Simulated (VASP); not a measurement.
Set up this calculation in VASP 6.6.1, as the native input.

- Task: single point
- Functional: PBE0
- Potentials or basis: VASP PAW PBE potentials, release 64 (Ga_d, As)
- Cutoff: 520 eV
- k mesh: 5 × 5 × 5
- Occupations: fermi-dirac, width 0.05 eV
- Spin: no spin polarisation
- Dipole correction: no
- Grid for exact exchange (PRECFOCK): Normal
- Further INCAR settings: ALGO = Normal; EDIFF = 1e-07; NBANDS = 16
- Share of exact exchange: 0.25

GaAs:

```xyz
2
Lattice="-1.8769 1.8769 2.6746 1.8769 -1.8769 2.6746 1.8769 1.8769 -2.6746" Properties=species:S:1:pos:R:3 pbc="T T T"
Ga    0.0000    0.0000    0.0000
As    0.0000    0.0000    2.6746
```

The input as run:

POSCAR

```
GaAs
1.0
   -1.8768831224      1.8768831224      2.6745599172
    1.8768831224     -1.8768831224      2.6745599172
    1.8768831224      1.8768831224     -2.6745599172
Ga As
1 1
Direct
    0.0000000000      0.0000000000      0.0000000000
    0.5000000000      0.5000000000      0.0000000000
```

INCAR.step1

```
ALGO     = Normal         # electronic algorithm
EDIFF    = 1E-5           # SCF threshold, eV
ENCUT    = 520            # plane-wave cutoff, eV
GGA      = PE             # functional
ISIF     = 2              # what is computed and relaxed
ISMEAR   = -1             # smearing method
LASPH    = True           # aspherical terms in the spheres
LCHARG   = False          # write CHGCAR
LREAL    = False          # projectors in reciprocal space
LWAVE    = True           # write WAVECAR
NBANDS   = 16             # bands
NELM     = 80             # most SCF steps
PREC     = Accurate       # precision mode
SIGMA    = 0.05           # smearing width, eV
```

INCAR.step2

```
AEXX     = 0.25           # exact-exchange fraction
ALGO     = Normal         # electronic algorithm
EDIFF    = 1E-7           # SCF threshold, eV
ENCUT    = 520            # plane-wave cutoff, eV
GGA      = PE             # functional
ISIF     = 2              # what is computed and relaxed
ISMEAR   = -1             # smearing method
ISTART   = 1            
LASPH    = True           # aspherical terms in the spheres
LCHARG   = False          # write CHGCAR
LHFCALC  = True           # exact exchange
LREAL    = False          # projectors in reciprocal space
LWAVE    = False          # write WAVECAR
NBANDS   = 16             # bands
NELM     = 80             # most SCF steps
PREC     = Accurate       # precision mode
PRECFOCK = Normal       
SIGMA    = 0.05           # smearing width, eV
```

KPOINTS

```
k-points
0
Gamma
  5 5 5
```

Potentials or basis: VASP PAW PBE potentials, release 64 (Ga_d, As).

The run is started by

```console
$ cat potpaw_PBE.64/Ga_d/POTCAR potpaw_PBE.64/As/POTCAR > POTCAR
$ cp INCAR.step1 INCAR
$ mpirun -np 1 vasp_std > vasp.out
$ cp INCAR.step2 INCAR
$ mpirun -np 1 vasp_std > vasp.out
```

It gave:

The pressure is -0.1 GPa and the band gap on the k mesh is zero (bands 9 and 10 overlap by 4.00 eV).

Caveat: the k points lie up to 0.41 Å⁻¹ apart, too coarse for converged energies and pressures of a metal; the PAW data sets were made with another functional, which shifts forces and pressure a little.

It took 40 min on 1 thread of Intel(R) Xeon(R) Platinum 8559C (Emerald Rapids), with other jobs on the host, peak memory 0.19 GiB.
